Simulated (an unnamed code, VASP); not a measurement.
## KCl in VASP and in the unnamed code

```
K Cl
1.0
     0.00000   -3.18978   -3.18978
    -3.18978    0.00000   -3.18978
     3.18978    3.18978   -6.37957
K Cl
2 2
Direct
  0.96865 0.04042 0.00000
  0.53135 0.45958 0.50000
  0.75000 0.75000 0.75000
  0.25000 0.25000 0.25000
```

Change from the starting cell: mode 4 frozen in at -0.166 Å and mode 9 at +0.000 Å (largest displacements).

Alike in both runs: task single point; functional PBE; k mesh 6 × 6 × 6; occupations gaussian, width 0.05 eV; no spin polarisation.

|  | VASP | unnamed code |
| --- | --- | --- |
| version | VASP 6.6.1 | unnamed code |
| potentials or method | VASP PAW PBE potentials, release 64 (K_sv, Cl) | scalar-relativistic, plane waves, PAW |
| plane-wave cutoff (eV) | 520 | 420 |
| valence electrons in the cell | 32 | 32 |

```tsv
	VASP	unnamed code	unnamed code less VASP
gap on the k mesh at the Fermi level (eV)	5.05	5.05	+0.002
least direct gap on the mesh (eV)	5.05	5.05	+0.002
pressure (GPa)	0.2	0.2	-0.02
traceless stress, the component that is largest in VASP (GPa)	-0.17	-0.16	+0.003
rms of the force components (eV/Å)	0.085	0.083	-0.0013
```

Atom by atom the forces differ by 0.001 eV/Å (rms over components).

How long it took:

|  | VASP | unnamed code |
| --- | --- | --- |
| wall time | not given | 28 s |
| run on | 1 core | 1 thread |
| processor | Intel Xeon 6975P-C (Granite Rapids) | Arm Neoverse N1 |
| launch command | `mpirun -np 1 vasp_std > vasp.out` | `dft run input.yaml --threads 1 --pin off --max-ram 2048MiB --backend cpu --events-out ev --progress --plain --runs-dir out` |

Each time is that of a single run on a shared host, so it is rough. A run may also have computed things that aren't shown. The unnamed code was a development build. These times show the scale of the cost.
